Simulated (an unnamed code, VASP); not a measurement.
## Cu in VASP and in the unnamed code

```
Cu
1.0
     2.53410    0.00000    0.00000
    -1.26705    2.12875    0.00000
     0.00000    0.00000    4.11257
Cu
2
Direct
  0.33333 0.66667 0.25000
  0.66667 0.33333 0.75000
```

Change from the starting cell: strain -0.0300 x Voigt [0, 1, 0, 0, 0, 0], atoms carried along.

Alike in both runs: task single point; functional r2SCAN; k mesh 24 × 24 × 12; occupations gaussian, width 0.15 eV; no spin polarisation.

|  | VASP | unnamed code |
| --- | --- | --- |
| version | VASP 6.6.1 | unnamed code |
| potentials or method | VASP PAW PBE potentials, release 64 (Cu) | scalar-relativistic, plane waves, PAW |
| plane-wave cutoff (eV) | 520 | 500 |
| valence electrons in the cell | 22 | 38 |

The unnamed code gave:

- gap on the k mesh at the Fermi level (eV): none
- pressure (GPa): 5.7
- traceless stress, the component that is largest in VASP (GPa): 2.65
- rms of the force components (eV/Å): 0.035

Which values does VASP return?

gap on the k mesh at the Fermi level (eV): none; pressure (GPa): 6.4; traceless stress, the component that is largest in VASP (GPa): 2.63; rms of the force components (eV/Å): 0.034.

VASP's potentials were made for PBE, not for r2SCAN. Atom by atom the forces differ by 0.001 eV/Å (rms over components). A gap of «none» marks a metal or a gap that the smearing closes. The functional is the same, so the differences come from potentials, cutoffs and numerics. VASP's potentials hold 22 valence electrons a cell and the unnamed code's 38, so a difference there can come from the potentials and not from the codes.

Time and hardware:

|  | VASP | unnamed code |
| --- | --- | --- |
| wall time | not given | 87 s |
| run on | 1 core | 1 thread |
| processor | Intel Xeon 8259CL | Intel Xeon Platinum 8259CL (Skylake/Cascade Lake) |
| launch command | `mpirun -np 1 vasp_std > vasp.out` | `dft run input.yaml --threads 1 --pin off --max-ram 2560MiB --backend cpu --events-out ev --progress --plain --runs-dir out` |

Each time is that of a single run on a host shared with other jobs, which can slow it. A time includes anything else that the run computed. The unnamed code was a development build.
